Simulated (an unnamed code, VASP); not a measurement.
## One calculation of B5W3, two programs

The input INCAR:

```
PREC = Accurate
ENCUT = 520
EDIFF = 1E-6
ISMEAR = 0
SIGMA = 0.1
LREAL = False
LASPH = True
NELM = 80
ALGO = Normal
ISIF = 2
LWAVE = False
LCHARG = False
GGA = PE
NBANDS = 38
```

KPOINTS

```
Automatic mesh
0
Gamma
  4 4 4
```

The input POSCAR:

```
B5W3
1.0
   -2.7973080200      2.7973080200      2.7973080200
    2.7973080200     -2.7973080200      2.7973080200
    2.7973080200      2.7973080200     -2.7973080200
B W
5 3
Direct
    0.0000000000      0.0000000000      0.0000000000
    0.0000000000      0.0000000000      0.5000000000
    0.0000000000      0.5000000000      0.0000000000
    0.5000000000      0.0000000000      0.0000000000
    0.5000000000      0.5000000000      0.5000000000
    0.0000000000      0.5000000000      0.5000000000
    0.5000000000      0.5000000000      0.0000000000
    0.5000000000      0.0000000000      0.5000000000
```

Input for the unnamed code:

```yaml
crystal:
  lattice:
    - [-2.79730802, 2.79730802, 2.79730802]
    - [2.79730802, -2.79730802, 2.79730802]
    - [2.79730802, 2.79730802, -2.79730802]
  atoms:
    - { symbol: B, position: [0.0, 0.0, 0.0] }
    - { symbol: B, position: [0.0, 0.0, 0.5] }
    - { symbol: B, position: [0.0, 0.5, 0.0] }
    - { symbol: B, position: [0.5, 0.0, 0.0] }
    - { symbol: B, position: [0.5, 0.5, 0.5] }
    - { symbol: W, position: [0.0, 0.5, 0.5] }
    - { symbol: W, position: [0.5, 0.5, 0.0] }
    - { symbol: W, position: [0.5, 0.0, 0.5] }
basis:
  ecutwfc: 420
kpoints:
  mp_grid: { grid: [4, 4, 4] }
hamiltonian:
  xc: pbe
scf:
  occupations: { method: gaussian, width: 0.1 }
  lower_state_search: "off"
output:
  forces: true
  stress: true
  eigenvalues: true
```

Change from the starting cell: species swapped into the Fe5Co3 type (Im-3m, No. 229).

Alike in both runs: task single point; functional PBE; k mesh 4 × 4 × 4; occupations gaussian, width 0.1 eV; no spin polarisation.

```csv
,VASP,unnamed code
version,VASP 6.6.1,unnamed code
potentials or method,"VASP PAW PBE potentials, release 64 (B, W_sv)","scalar-relativistic, plane waves, PAW"
plane-wave cutoff (eV),520,420
valence electrons in the cell,57,57
```

The unnamed code gave:

```
gap on the k mesh at the Fermi level (eV) : none
pressure (GPa)                            : -18.9
```

Problem. Which values does VASP return?

Solution. gap on the k mesh at the Fermi level (eV): none; pressure (GPa): -18.5.

A gap of «none» marks a metal or a gap that the smearing closes. With one functional, cell and mesh, what is left measures potentials, basis and numerics.

The k mesh is coarse, so the values compare programs but aren't converged. Neither program's run includes spin-orbit coupling.

Time and hardware:

|  | unnamed code | VASP |
| --- | --- | --- |
| wall time | 1.7 s | not given |
| run on | 1 thread | 1 core |
| processor | Intel Xeon 6975P-C (Granite Rapids) | Intel Xeon 8259CL |
| launch command | `dft run input.yaml --threads 1 --pin off --max-ram 2048MiB --backend cpu --events-out ev --progress --plain --runs-dir out` | `mpirun -np 1 vasp_std > vasp.out` |

Each time is that of a single run on a shared host, so it is rough. A run may also have computed things that aren't shown. The unnamed code was a development build.
